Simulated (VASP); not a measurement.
Set up this calculation in VASP 6.6.1, as the native input.

| Property | Result |
| --- | --- |
| Task | single point |
| Functional | r2SCAN |
| Potentials or basis | VASP PAW PBE potentials, release 64 (Y_sv, N) |
| Cutoff | 660 eV |
| k mesh | 10 × 10 × 10 |
| Occupations | gaussian, width 0.02 eV |
| Spin | no spin polarisation |
| Dipole correction | no |
| Further INCAR settings | ALGO = Normal; EDIFF = 1e-06; NBANDS = 15 |

The system is YN (scan).

```
Y N
1.0
     0.00000    2.47239    2.43322
     2.47239    0.00000    2.43322
     2.47239    2.47239    0.00000
Y N
1 1
Direct
  0.00000 0.00000 0.00000
  0.50000 0.50000 0.50000
```

This cell differs from its parent crystal: strained cell.

These files were run (other wordings do the same):

POSCAR

```
YN
1.0
    0.0000000000      2.4723888561      2.4332222999
    2.4723888561      0.0000000000      2.4332222999
    2.4723888561      2.4723888561      0.0000000000
Y N
1 1
Direct
    0.0000000000      0.0000000000      0.0000000000
    0.5000000000      0.5000000000      0.5000000000
```

INCAR.step1

```
SYSTEM = YN
PREC = Accurate
ENCUT = 660
ISMEAR = 0
SIGMA = 0.02
LREAL = .False.
LASPH = .True.
NELM = 120
NBANDS = 15
GGA = PE
ALGO = Normal
EDIFF = 1E-5
LWAVE = .True.
LCHARG = .False.
GGA_COMPAT = .False.
```

INCAR.step2

```
SYSTEM = YN
PREC = Accurate
ENCUT = 660
EDIFF = 1E-6
ISMEAR = 0
SIGMA = 0.02
LREAL = .False.
LASPH = .True.
NELM = 120
ALGO = Normal
ISIF = 2
LWAVE = .False.
LCHARG = .False.
METAGGA = R2SCAN
LMIXTAU = .True.
NBANDS = 15
ISTART = 1
GGA_COMPAT = .False.
```

KPOINTS

```
Automatic mesh
0
Gamma
  10 10 10
  0 0 0
```

Potentials or basis: VASP PAW PBE potentials, release 64 (Y_sv, N).

Launch:

```sh
$ cat potpaw_PBE.64/Y_sv/POTCAR potpaw_PBE.64/N/POTCAR > POTCAR
$ cp INCAR.step1 INCAR
$ mpirun -np 1 vasp_std > vasp.out
$ cp INCAR.step2 INCAR
$ mpirun -np 1 vasp_std > vasp.out
```

Results of the run:

```json
{"Pressure": "-2.1 GPa", "Band gap on the k mesh": "0.54 eV, indirect (least direct gap 1.00 eV)"}
```

Caveat: the cell differs from its parent crystal (strained cell); the PAW data sets were made with another functional, which shifts forces and pressure a little.

Run time: 4.4 min on 1 thread of Intel Xeon 6975P-C (shared host), peak memory 0.24 GiB.
